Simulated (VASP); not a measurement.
# Sn2As3 (P4/mbm) in VASP: a series of runs, part 2 of 2

VASP 6.6.1.

### 3 Relaxation of cell and atoms, PBE

This run uses another cell than the first one, of 23.39 Å³/atom.

Contents of INCAR:

```
SYSTEM = Sn2As3
PREC = Accurate ; ENCUT = 600
EDIFF = 1E-6 ; ISMEAR = 0
SIGMA = 0.1 ; LREAL = .FALSE.
LASPH = .TRUE. ; NELM = 100
ALGO = Normal ; ISIF = 3
LWAVE = .FALSE. ; LCHARG = .FALSE.
GGA = PE ; IBRION = 2
NSW = 90 ; EDIFFG = -0.04
```

Contents of KPOINTS:

```
regular mesh
0
G
  2 2 6
  0 0 0
```

Contents of POSCAR:

```
Sn2As3
1.0
    7.9834431081      0.0000000000      0.0000000000
    0.0000000000      7.9834431081      0.0000000000
    0.0000000000      0.0000000000      3.6697632796
Sn As
4 6
Direct
    0.3339955391      0.8339955391      0.0000000000
    0.1660044609      0.3339955391      0.0000000000
    0.6660044609      0.1660044609      0.0000000000
    0.8339955391      0.6660044609      0.0000000000
    0.0000000000      0.0000000000      0.0000000000
    0.5000000000      0.5000000000      0.0000000000
    0.1336430996      0.6336430996      0.5000000000
    0.3663569004      0.1336430996      0.5000000000
    0.8663569004      0.3663569004      0.5000000000
    0.6336430996      0.8663569004      0.5000000000
```

Potentials or basis: VASP PAW PBE potentials, release 64 (Sn_d, As).

Run with:

```bash
$ cat potpaw_PBE.64/Sn_d/POTCAR potpaw_PBE.64/As/POTCAR > POTCAR
$ mpirun -np 1 vasp_std > vasp.out
```

OUTCAR:

```text
SYSTEM = Sn2As3
   PREC = Accurate
   ENCUT = 600
   EDIFF = 1E-6
   ISMEAR = 0
   LREAL = .FALSE.
   LASPH = .TRUE.
   NELM = 100
   ISIF = 3
   GGA = PE
   IBRION = 2
   NSW = 90
   EDIFFG = -0.04

 ion  position               nearest neighbor table
   1  0.334  0.834  0.000-   7 2.91   7 2.91   5 2.98   6 2.98  10 3.03   8 3.03   8 3.03  10 3.03
                             3 3.75
   2  0.166  0.334  0.000-   8 2.91   8 2.91   5 2.98   6 2.98   9 3.03   7 3.03   7 3.03   9 3.03
                             4 3.75
   3  0.666  0.166  0.000-   9 2.91   9 2.91   5 2.98   6 2.98  10 3.03   8 3.03   8 3.03  10 3.03
                             1 3.75
   4  0.834  0.666  0.000-  10 2.91  10 2.91   5 2.98   6 2.98   7 3.03   7 3.03   9 3.03   9 3.03
                             2 3.75
   5  0.000  0.000  0.000-   1 2.98   2 2.98   3 2.98   4 2.98
   6  0.500  0.500  0.000-   1 2.98   2 2.98   3 2.98   4 2.98
   7  0.134  0.634  0.500-   1 2.91   1 2.91   4 3.03   2 3.03   2 3.03   4 3.03
   8  0.366  0.134  0.500-   2 2.91   2 2.91   3 3.03   1 3.03   1 3.03   3 3.03
   9  0.866  0.366  0.500-   3 2.91   3 2.91   4 3.03   2 3.03   2 3.03   4 3.03
  10  0.634  0.866  0.500-   4 2.91   4 2.91   1 3.03   1 3.03   3 3.03   3 3.03

  LATTYP: Found a simple tetragonal cell.
 ALAT       =     7.9834431081
 C/A-ratio  =     0.4596717519

  Lattice vectors:

 A1 = (   7.9834431081,   0.0000000000,   0.0000000000)
 A2 = (   0.0000000000,   7.9834431081,   0.0000000000)
 A3 = (   0.0000000000,   0.0000000000,   3.6697632796)

Analysis of symmetry for initial positions (statically):
=====================================================================
 Subroutine PRICEL returns:
 Original cell was already a primitive cell.

 Routine SETGRP: Setting up the symmetry group for a
 simple tetragonal supercell.

 Subroutine GETGRP returns: Found 16 space group operations
 (whereof  8 operations were pure point group operations)
 out of a pool of 16 trial point group operations.

The static configuration has the point symmetry C_4h.
 The point group associated with its full space group is D_4h.

Analysis of symmetry for dynamics (positions and initial velocities):
=====================================================================
 Subroutine PRICEL returns:
 Original cell was already a primitive cell.

[... 127 lines left out ...]
   EFERMI_NEDOS =   21; number of points for ismear=-14 and -15
   IALGO  =     38    algorithm
   IMIX   =      4    mixing-type and parameters
     AMIX     =   0.40;   BMIX     =  1.00
     AMIX_MAG =   1.60;   BMIX_MAG =  1.00
  volume/ion in A,a.u.               =      23.39       157.84
  Fermi-wavevector in a.u.,A,eV,Ry     =   1.172829  2.216326 18.715202  1.375529
  Thomas-Fermi vector in A             =   2.309252
   LORBIT       =      0    0 simple, 1 ext, 2 COOP (PROOUT), +10 PAW based schemes
   GGA     = PE    functional components
   LHFCALC =     F    Hartree Fock is set to
   AEXX    =    0.0000 exact exchange contribution
   IVDW    =     0    specifies the selected vdW correction
   LEPSILON=     F    determine dielectric tensor
   LRPA    =     F    only Hartree local field effects (RPA)
 conjugate gradient relaxation of ions
 non-spin polarized calculation
 Gauss-broadening in eV      SIGMA  =   0.10
  energy-cutoff  :      600.00
  volume of cell :      233.89
 maximum number of plane-waves:      7836
 NGX is ok and might be reduce to    64

--------------------------------------- Ionic step        1  -------------------------------------------

 number of electron      85.9999985 magnetization

 Free energy of the ion-electron system (eV)
  ---------------------------------------------------
  ext. energy  EPLUGINS =         0.00000000
  ---------------------------------------------------
  free energy    TOTEN  =       -40.38837110 eV

  energy without entropy =      -40.35690803  energy(sigma->0) =      -40.37263957

------------------------ aborting loop because EDIFF is reached ----------------------------------------

  FORCE on cell =-STRESS in cart. coord.  units (eV):
  Direction    XX          YY          ZZ          XY          YZ          ZX
  --------------------------------------------------------------------------------------
  -------------------------------------------------------------------------------------
  Total       -0.3827114     -0.3827114      0.0670541      0.0000000      0.0000000      0.0000000
  in kB       -2.6215818     -2.6215818      0.4593223      0.0000000      0.0000000      0.0000000
  external PRESSURE =      -1.5946138 kB  Pullay stress =       0.0000000 kB
[... 251 lines left out ...]
--------------------------------------- Ionic step        7  -------------------------------------------

 number of electron      86.0000016 magnetization

 Free energy of the ion-electron system (eV)
  ---------------------------------------------------
  ext. energy  EPLUGINS =         0.00000000
  ---------------------------------------------------
  free energy    TOTEN  =       -40.41714344 eV

  energy without entropy =      -40.38913136  energy(sigma->0) =      -40.40313740

 E-fermi :   6.4211     XC(G=0): -10.2945

 val. band max:        6.3825266010   @ k =   0.5000   0.0000   0.5000
 cond. band min:       6.4291969645   @ k =   0.0000   0.0000   0.1667
 fundamental gap:      0.0466703635
 Fermi energy:         6.4211153063

 k-point     1 :       0.0000    0.0000    0.0000
  band No.  band energies     occupation
      1     -15.0341      2.00000
      2     -15.0243      2.00000
      3     -15.0243      2.00000
      4     -15.0215      2.00000
      5     -15.0104      2.00000
      6     -15.0084      2.00000
[... 674 lines left out ...]
  FREE ENERGIE OF THE ION-ELECTRON SYSTEM (eV)
  ---------------------------------------------------
  free  energy   TOTEN  =       -40.4171434384 eV

  energy  without entropy=      -40.3891313638  energy(sigma->0) =      -40.40313740

 reached required accuracy - stopping structural energy minimisation
```

CONTCAR:

```text
Sn2As3
   1.00000000000000
     7.9195211683164848   -0.0000000000000000    0.0000000000000000
    -0.0000000000000000    7.9195211683164848    0.0000000000000000
    -0.0000000000000000   -0.0000000000000000    3.7250667357958811
  Sn              As
     4     6
Direct
     0.3323855919797478    0.8323855919797477    0.0000000000000000
     0.1676144080202522    0.3323855919797478    0.0000000000000000
     0.6676144080202523    0.1676144080202522    0.0000000000000000
     0.8323855919797477    0.6676144080202523    0.0000000000000000
     0.0000000000000000    0.0000000000000000    0.0000000000000000
     0.5000000000000000    0.5000000000000000    0.0000000000000000
     0.1382285623902592    0.6382285623902592    0.5000000000000000
     0.3617714376097407    0.1382285623902592    0.5000000000000000
     0.8617714376097408    0.3617714376097407    0.5000000000000000
     0.6382285623902592    0.8617714376097408    0.5000000000000000

  0.00000000E+00  0.00000000E+00  0.00000000E+00
  0.00000000E+00  0.00000000E+00  0.00000000E+00
  0.00000000E+00  0.00000000E+00  0.00000000E+00
  0.00000000E+00  0.00000000E+00  0.00000000E+00
  0.00000000E+00  0.00000000E+00  0.00000000E+00
  0.00000000E+00  0.00000000E+00  0.00000000E+00
  0.00000000E+00  0.00000000E+00  0.00000000E+00
  0.00000000E+00  0.00000000E+00  0.00000000E+00
  0.00000000E+00  0.00000000E+00  0.00000000E+00
  0.00000000E+00  0.00000000E+00  0.00000000E+00
```

It took 8 min on 1 thread of Intel Xeon 6975P-C (Granite Rapids), shared host; peak memory 0.43 GiB.

Results:

```
Free energy                           : -40.4171 eV
Relaxed volume                        : 23.36 Å³/atom
Relaxed cell                          : a = 7.920 Å, b = 7.920 Å, c = 3.725 Å, α = 90.00°, β = 90.00°, γ = 90.00°
Space group after relaxing (to 0.1 Å) : P4/mbm (No. 127)
Energy gained by relaxing             : 2.9 meV/atom
Ionic steps                           : 7
Pressure after relaxing               : -0.1 GPa
Largest force after relaxing          : 0.037 eV/Å
Band gap on the k mesh                : zero (bands 43 and 44 overlap by 2.32 eV)
```

Forces in eV/Å, atoms in the order of the input:
```
Sn   0.026  0.026  0.000
Sn  -0.026  0.026  0.000
Sn  -0.026 -0.026  0.000
Sn   0.026 -0.026  0.000
As   0.000  0.000  0.000
As   0.000  0.000  0.000
As   0.017  0.017  0.000
As  -0.017  0.017  0.000
As  -0.017 -0.017  0.000
As   0.017 -0.017  0.000
```

Step by step:
```tsv
step	energy change (eV)	largest force (eV/Å)	pressure (GPa)	volume (Å³)
1	0.0000	0.1882	-0.16	233.89
2	-0.0094	0.1562	0.04	233.11
3	-0.0189	0.0602	0.60	231.11
4	-0.0242	0.0494	0.25	232.34
5	-0.0256	0.0712	-0.03	233.39
6	-0.0269	0.0620	-0.04	233.45
7	-0.0288	0.0373	-0.10	233.63
```

Final structure:
```yaml
crystal:
  lattice:
    - [7.91952, 0.00000, 0.00000]
    - [0.00000, 7.91952, 0.00000]
    - [0.00000, 0.00000, 3.72507]
  atoms:
    - { symbol: Sn, position: [0.33239, 0.83239, 0.00000] }
    - { symbol: Sn, position: [0.16761, 0.33239, 0.00000] }
    - { symbol: Sn, position: [0.66761, 0.16761, 0.00000] }
    - { symbol: Sn, position: [0.83239, 0.66761, 0.00000] }
    - { symbol: As, position: [0.00000, 0.00000, 0.00000] }
    - { symbol: As, position: [0.50000, 0.50000, 0.00000] }
    - { symbol: As, position: [0.13823, 0.63823, 0.50000] }
    - { symbol: As, position: [0.36177, 0.13823, 0.50000] }
    - { symbol: As, position: [0.86177, 0.36177, 0.50000] }
    - { symbol: As, position: [0.63823, 0.86177, 0.50000] }
```

Caveat: the k points lie up to 0.40 Å⁻¹ apart in the final cell, too coarse for converged energies and pressures of a metal; spin-orbit coupling is left out, which moves the levels of the heavy elements.

The gap in the log of VASP goes by the Fermi energy; the results here count the filled bands.